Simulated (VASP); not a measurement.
Input of a VASP 6.6.1 run:

The input INCAR:

```
SYSTEM = Sn2Te3O
PREC = Accurate
ENCUT = 600
EDIFF = 1E-6
ISMEAR = 0
SIGMA = 0.1
LREAL = .False.
LASPH = .True.
NELM = 120
ALGO = Normal
ISIF = 2
LWAVE = .False.
LCHARG = .False.
GGA = PE
NBANDS = 35
GGA_COMPAT = .False.
```

KPOINTS

```
regular mesh
0
Gamma
  4 4 4
  0 0 0
```

Contents of POSCAR:

```
Sn2Te3O
1.0
   -3.0623566160      3.0623566160      5.1335892689
    3.0623566160     -3.0623566160      5.1335892689
    3.0623566160      3.0623566160     -5.1335892689
Sn Te O
2 3 1
Direct
    0.7500000000      0.2500000000      0.5000000000
    0.2500000000      0.7500000000      0.5000000000
    0.6934494748      0.6934494748      0.0000000000
    0.3065505252      0.3065505252      0.0000000000
    0.0000000000      0.0000000000      0.0000000000
    0.5000000000      0.5000000000      0.0000000000
```

Potentials or basis: VASP PAW PBE potentials, release 64 (Sn_d, Te, O).

Run with:

```bash
$ cat potpaw_PBE.64/Sn_d/POTCAR potpaw_PBE.64/Te/POTCAR potpaw_PBE.64/O/POTCAR > POTCAR
$ mpirun -np 1 vasp_std > vasp.out
```

Task: Predict the pressure.

Result: -0.1 GPa.

Task: Predict the largest force.

Result: 0.056 eV/Å.

Task: What does it give for the band gap on the k mesh?

Result: Zero (bands 26 and 27 overlap by 0.99 eV).

Stress tensor (GPa, compression positive):
```
 0.04  0.00  0.00
 0.00  0.04  0.00
 0.00  0.00 -0.31
```

Caveat: spin-orbit coupling is left out, which moves the levels of the heavy elements.

Time and hardware: the PBE single point behind this (6 atoms in its input) took 2.7 min of wall time on one MPI rank of Intel Xeon Platinum 8259CL (Skylake/Cascade Lake). The host was shared, so the time is rough.
